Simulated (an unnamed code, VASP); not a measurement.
## Two plane-wave programs on Si

Contents of POSCAR:

```
Si
1.0
    2.6020301641      0.0000000000      0.0000000000
   -1.3010150820      2.2534242235      0.0000000000
    0.0000000000      0.0000000000      8.6434277991
Si
4
Direct
    0.0000000000      1.0000000000      0.0000000000
    0.0000000000      1.0000000000      0.5000000000
    0.3333333333      0.6666666667      0.2500000000
    0.6666666667      0.3333333333      0.7500000000
```

Contents of INCAR.step1:

```
ALGO = Normal ; EDIFF = 1E-4
ENCUT = 520 ; GGA = PE
ISMEAR = -1 ; LASPH = True
LCHARG = False ; LREAL = False
LWAVE = True ; NBANDS = 16
NELM = 100 ; PREC = Accurate
SIGMA = 0.1
```

File INCAR.step2:

```
ALGO = Normal ; EDIFF = 1E-6
ENCUT = 520 ; ISIF = 2
ISMEAR = -1 ; ISTART = 1
LASPH = True ; LCHARG = False
LMIXTAU = True ; LREAL = False
LWAVE = False ; METAGGA = R2SCAN
NBANDS = 16 ; NELM = 100
PREC = Accurate ; SIGMA = 0.1
```

The input KPOINTS:

```
k-points
0
Gamma
  15 15 4
```

Input for the unnamed code:

```yaml
crystal:
  lattice:
    - [2.6020301641, 0.0, 0.0]
    - [-1.301015082, 2.2534242235, 0.0]
    - [0.0, 0.0, 8.6434277991]
  atoms:
    - { symbol: Si, position: [0.0, 1.0, 0.0] }
    - { symbol: Si, position: [0.0, 1.0, 0.5] }
    - { symbol: Si, position: [0.3333333333, 0.6666666667, 0.25] }
    - { symbol: Si, position: [0.6666666667, 0.3333333333, 0.75] }
hamiltonian:
  xc: r2scan
  pseudopotentials:
    kind: paw
    paw:
      Si: "pseudopotentials/Si.paw"
basis:
  ecutwfc: 500
  fft_grid_basis: typed
kpoints:
  mp_grid: { grid: [15, 15, 4], shift: [0, 0, 0] }
magnetization:
  spin_polarized: false
scf:
  occupations: { method: fermi_dirac, width: 0.1 }
  lower_state_search: "off"
output:
  stress: true
```

Alike in both runs: task single point; functional r2SCAN; k mesh 15 × 15 × 4; occupations fermi-dirac, width 0.1 eV; no spin polarisation.

|  | VASP | unnamed code |
| --- | --- | --- |
| version | VASP 6.6.1 | unnamed code |
| potentials or method | VASP PAW PBE potentials, release 64 (Si) | plane waves (500 eV) with PAW, scalar-relativistic |
| plane-wave cutoff (eV) | 520 | 500 |
| valence electrons in the cell | 16 | 16 |

```tsv
	VASP	unnamed code	unnamed code less VASP
pressure (GPa)	8.9	8.8	-0.07
traceless stress, the component that is largest in VASP (GPa)	2.15	2.13	-0.016
```

VASP's potentials were made for PBE, not for r2SCAN. With one functional, cell and mesh, what is left measures potentials, basis and numerics.

Time and hardware:

|  | unnamed code | VASP |
| --- | --- | --- |
| wall time | 11 s | not given |
| run on | 1 thread | 1 core |
| processor | Intel Xeon Platinum 8259CL (Skylake/Cascade Lake) | Intel Xeon Platinum 8488C (Sapphire Rapids) |
| launch command | `dft run input.yaml --threads 1 --pin off --max-ram 3584MiB --backend cpu --events-out ev --progress --plain --runs-dir out` | `mpirun -np 1 vasp_std > vasp.out` |

Each time is that of a single run on a host shared with other jobs, which can slow it. A time includes anything else that the run computed. The unnamed code was a development build.
